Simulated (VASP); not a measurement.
# Si31Se (a cell with a defect) in VASP: single point with PBE

Aim: the single point of Si31Se (a cell with a defect) with PBE.

Program: VASP 6.6.1. These are calculated values, not measurements. Logs are shortened: lines on timing, memory, paths and dates and some standing lists are left out, and cuts for length are marked.

## (1) The cell of the first run

The cell holds a defect, 32 atoms: a = 9.474 Å, b = 9.474 Å, c = 9.474 Å, α = 109.47°, β = 109.47°, γ = 109.47°.

## (2) Single point, PBE

File INCAR:

```
SYSTEM = Si31Se
ALGO = Normal
EDIFF = 1E-6
ENCUT = 400
GGA = PE
GGA_COMPAT = .FALSE.
ISIF = 2
ISMEAR = 0
LASPH = .TRUE.
LCHARG = .FALSE.
LREAL = Auto
LWAVE = .FALSE.
NBANDS = 87
NELECT = 128.0
NELM = 120
PREC = Accurate
SIGMA = 0.01
```

File KPOINTS:

```
k-points
0
G
  3 3 3
  0 0 0
```

File POSCAR:

```
Si31Se
1.0
    5.4700937624     -5.4700937624      5.4700937624
   -5.4700937624      5.4700937624      5.4700937624
   -5.4700937624     -5.4700937624     -5.4700937624
Se Si
1 31
Direct
    0.2503706576     -0.0008616500     -0.0002642817
    0.4986907189     -0.0008395675      0.7455031697
    0.7503923149     -0.0008114552      0.4997824774
   -0.0038603615      0.2474040173     -0.0002608639
    0.2504769303      0.2474170108      0.7454598039
   -0.0038366485     -0.0008442311      0.2480340828
    0.7504246609      0.4992059062     -0.0002324656
    0.5047464390      0.2535147875      0.5022955456
    0.7529628198      0.2534436135      0.2540361772
    0.0022286953      0.4966197005      0.7515369847
    0.4986746340      0.7449115015     -0.0002521551
    0.2502950414      0.4991278234      0.4997021414
    0.7478909889      0.7508714161      0.7514580844
    0.5047541172      0.5017065064      0.2540985539
    0.0022163693      0.7509666579      0.4972121386
    0.2504928817      0.7448761392      0.2480186499
    0.2504736263     -0.0008236484      0.2654232947
    0.5159801783     -0.0008179292     -0.0002274554
    0.7500629942     -0.0008591434      0.7489697273
    0.0008070384      0.2499042577      0.2505044617
    0.2504579814      0.2648168191     -0.0002381745
   -0.0003938480     -0.0007986741      0.4994203040
    0.7508273609      0.4995406210      0.2493529923
    0.5012623845      0.2499487626      0.7501742422
    0.7508224417      0.2487750467      0.5001307491
   -0.0003605105      0.4988274309     -0.0002168600
    0.5012633182      0.7495795065      0.2505374482
    0.2504669325      0.4988007773      0.7489716030
    0.7500856290      0.7484046496     -0.0002562366
    0.4999061572      0.4995393364      0.5001229012
   -0.0152068895      0.7334691900      0.7340512112
    0.2504635577      0.7484000937      0.4993977282
```

Potentials or basis: VASP PAW PBE potentials, release 64 (Se, Si).

Started as:

```bash
cat potpaw_PBE.64/Se/POTCAR potpaw_PBE.64/Si/POTCAR > POTCAR
mpirun -np 1 vasp_std > vasp.out
```

OUTCAR:

```text
SYSTEM = Si31Se
   EDIFF = 1E-6
   ENCUT = 400
   GGA = PE
   ISIF = 2
   ISMEAR = 0
   LASPH = .TRUE.
   LREAL = Auto
   NELECT = 128.0
   NELM = 120
   PREC = Accurate

 ion  position               nearest neighbor table
   1  0.250  0.999  1.000-  18 2.52  17 2.52  21 2.52  31 2.52
   2  0.499  0.999  0.746-  32 2.35  24 2.35  18 2.36  19 2.37
   3  0.750  0.999  0.500-  19 2.36  25 2.36  27 2.36  22 2.36
   4  0.996  0.247  1.000-  19 2.35  20 2.35  21 2.36  26 2.37
   5  0.250  0.247  0.745-  24 2.35  22 2.35  21 2.36  28 2.37
   6  0.996  0.999  0.248-  29 2.35  20 2.35  17 2.36  22 2.37
[... 24 lines left out ...]
  31  0.985  0.733  0.734-  15 2.36  10 2.36  13 2.36   1 2.52
  32  0.250  0.748  0.499-   2 2.35  15 2.35  12 2.36  16 2.37

  LATTYP: Found a body centered cubic cell.
 ALAT       =    10.9401875248

  Lattice vectors:

 A1 = (   5.4700937624,  -5.4700937624,   5.4700937624)
 A2 = (  -5.4700937624,   5.4700937624,   5.4700937624)
 A3 = (  -5.4700937624,  -5.4700937624,  -5.4700937624)

Analysis of symmetry for initial positions (statically):
=====================================================================
 Subroutine PRICEL returns:
 Original cell was already a primitive cell.

 Routine SETGRP: Setting up the symmetry group for a
 body centered cubic supercell.

 Subroutine GETGRP returns: Found  1 space group operations
 (whereof  1 operations were pure point group operations)
 out of a pool of 48 trial point group operations.

The static configuration has the point symmetry C_1 .

Analysis of symmetry for dynamics (positions and initial velocities):
=====================================================================
 Subroutine PRICEL returns:
 Original cell was already a primitive cell.

 Routine SETGRP: Setting up the symmetry group for a
 body centered cubic supercell.

 Subroutine GETGRP returns: Found  1 space group operations
 (whereof  1 operations were pure point group operations)
 out of a pool of 48 trial point group operations.

The dynamic configuration has the point symmetry C_1 .

 Subroutine INISYM returns: Found  1 space group operations
 (whereof  1 operations are pure point group operations),
 and found     1 'primitive' translations

----------------------------------------------------------------------------------------

                                     Primitive cell

  volume of cell :     654.7030
[... 143 lines left out ...]
   NFREE  =      0    steps in history (QN), initial steepest desc. (CG)
   ISIF   =      2    stress and relaxation
   ISYM   =      2    0-nonsym 1-usesym 2-fastsym
   POTIM  = 0.5000    time-step for ionic-motion
   TEBEG  =    0.0;   TEEND  =   0.0 temperature during run
   PSTRESS=    0.0 pullay stress
   NELECT =     128.0000    total number of electrons
   NUPDOWN=      -1.0000    fix difference up-down
   EMIN   =  10.00;   EMAX   =-10.00  energy-range for DOS
   EFERMI =   0.00;   METHOD = LEGACY
   ISMEAR =     0;   SIGMA  =   0.01  broadening in eV -4-tet -1-fermi 0-gaus
   EFERMI_NEDOS =   21; number of points for ismear=-14 and -15
   IALGO  =     38    algorithm
   IMIX   =      4    mixing-type and parameters
     AMIX     =   0.40;   BMIX     =  1.00
     AMIX_MAG =   1.60;   BMIX_MAG =  1.00
  volume/ion in A,a.u.               =      20.46       138.07
  Fermi-wavevector in a.u.,A,eV,Ry     =   0.950160  1.795542 12.283393  0.902804
  Thomas-Fermi vector in A             =   2.078511
   LORBIT       =      0    0 simple, 1 ext, 2 COOP (PROOUT), +10 PAW based schemes
   GGA     = PE    functional components
   LHFCALC =     F    Hartree Fock is set to
   AEXX    =    0.0000 exact exchange contribution
   IVDW    =     0    specifies the selected vdW correction
   LEPSILON=     F    determine dielectric tensor
   LRPA    =     F    only Hartree local field effects (RPA)
 non-spin polarized calculation
 Gauss-broadening in eV      SIGMA  =   0.01
  energy-cutoff  :      400.00
  volume of cell :      654.70
 maximum number of plane-waves:     11993
 NGX is ok and might be reduce to    64
   NGX = 31   NGY = 31   NGZ = 31

 number of electron     127.9999991 magnetization

 Free energy of the ion-electron system (eV)
  ---------------------------------------------------
  ext. energy  EPLUGINS =         0.00000000
  ---------------------------------------------------
  free energy    TOTEN  =      -182.76321111 eV

  energy without entropy =     -182.76321111  energy(sigma->0) =     -182.76321111

 E-fermi :   5.5541     XC(G=0):  -9.2880

 val. band max:        5.4961592557   @ k =   0.0000   0.0000   0.0000
 cond. band min:       5.6899931293   @ k =   0.0000   0.0000   0.0000
 fundamental gap:      0.1938338736
 Fermi energy:         5.5540575493

 k-point     1 :       0.0000    0.0000    0.0000
  band No.  band energies     occupation
      1      -9.1050      2.00000
      2      -5.9872      2.00000
      3      -4.3562      2.00000
      4      -4.3560      2.00000
      5      -4.3556      2.00000
      6      -4.1655      2.00000
[... 1095 lines left out ...]
     75       7.7034      0.00000
     76       8.0657      0.00000
 [bands above 76 left out]

------------------------ aborting loop because EDIFF is reached ----------------------------------------

  FORCE on cell =-STRESS in cart. coord.  units (eV):
  Direction    XX          YY          ZZ          XY          YZ          ZX
  --------------------------------------------------------------------------------------
  -------------------------------------------------------------------------------------
  Total      -16.9903943    -16.9955637    -16.9995830     -0.0010205      0.0012456      0.0004655
  in kB      -41.5785881    -41.5912385    -41.6010744     -0.0024973      0.0030482      0.0011392
  external PRESSURE =     -41.5903004 kB  Pullay stress =       0.0000000 kB

 VOLUME and BASIS-vectors are now :
 -----------------------------------------------------------------------------
  energy-cutoff  :      400.00
  volume of cell :      654.70
      direct lattice vectors                 reciprocal lattice vectors
     5.470093762 -5.470093762  5.470093762     0.000000000 -0.091406111  0.091406111
    -5.470093762  5.470093762  5.470093762    -0.091406111  0.000000000  0.091406111
    -5.470093762 -5.470093762 -5.470093762    -0.091406111 -0.091406111  0.000000000

 POSITION                                       TOTAL-FORCE (eV/Angst)
 -----------------------------------------------------------------------------------
     -9.56448     -1.37282      1.36628         0.008227     -0.005637     -0.001557
     -6.81559     -1.34036      4.11541        -0.001721     -0.000687      0.000660
     -4.09480     -1.37292      6.83651         0.003030     -0.000653      0.001185
     -1.37301     -9.56432      1.33363        -0.002619      0.001479      0.002507
     -4.06100     -4.09447     -1.35421        -0.003726      0.000926     -0.001253
     -1.37314     -1.34040      9.55781        -0.001064      0.000616      0.000494
[... 24 lines left out ...]
     -2.64056     -5.39009      5.38373         0.001224      0.000721     -0.002208
     -5.45551     -0.00799      2.73213         0.000141      0.001529     -0.000737
 -----------------------------------------------------------------------------------
    total drift:                                0.034229     -0.024774     -0.007588

  FREE ENERGIE OF THE ION-ELECTRON SYSTEM (eV)
  ---------------------------------------------------
  free  energy   TOTEN  =      -182.7632111085 eV

  energy  without entropy=     -182.7632111085  energy(sigma->0) =     -182.76321111
```

stdout:

```text
POSCAR found type information on POSCAR SeSi
 POSCAR found :  2 types and      32 ions
 scaLAPACK will be used
 LDA part: xc-table for (Slater+PW92), standard interpolation
 POSCAR, INCAR and KPOINTS ok, starting setup
 FFT: planning ... GRIDC
 FFT: planning ... GRID_SOFT
 FFT: planning ... GRID
 WAVECAR not read
 entering main loop
 the old and the new charge density differ
 old charge density:   130.00000 new  128.00000
    0.190E+01
```

It took 39 min on 1 thread of Intel Xeon 8259CL, shared host; peak memory 0.73 GiB.

What came out:

| Item | Value |
| --- | --- |
| Free energy | -182.7632 eV |
| Largest force | 0.010 eV/Å |

Forces in eV/Å, atoms in the order of the input:
```
Se   0.008 -0.006 -0.002
Si  -0.002 -0.001  0.001
Si   0.003 -0.001  0.001
Si  -0.003  0.001  0.003
Si  -0.004  0.001 -0.001
Si  -0.001  0.001  0.000
Si   0.002 -0.002 -0.001
Si   0.000  0.000 -0.003
Si  -0.001  0.002 -0.001
Si  -0.002  0.002  0.000
Si   0.000 -0.001  0.002
Si   0.001 -0.004  0.003
Si  -0.002  0.001  0.000
Si  -0.001  0.004  0.000
Si  -0.001  0.000 -0.002
Si  -0.003  0.003  0.000
Si  -0.001 -0.002 -0.002
Si   0.004 -0.004  0.003
Si   0.001  0.002  0.000
Si   0.000 -0.002  0.001
Si  -0.001  0.001  0.002
Si   0.001  0.002  0.000
Si   0.001  0.001  0.003
Si   0.000 -0.001  0.003
Si  -0.001 -0.001 -0.001
Si   0.001 -0.001 -0.004
Si  -0.001 -0.002  0.000
Si   0.001  0.002 -0.001
Si  -0.001  0.001 -0.003
Si  -0.001 -0.001 -0.001
Si   0.001  0.001 -0.002
Si   0.000  0.002 -0.001
```

Caveat: the cell carries a net charge on a neutralising background, which shifts energy and pressure; the cell is charged against a uniform background, so pressure and absolute levels hang on convention.
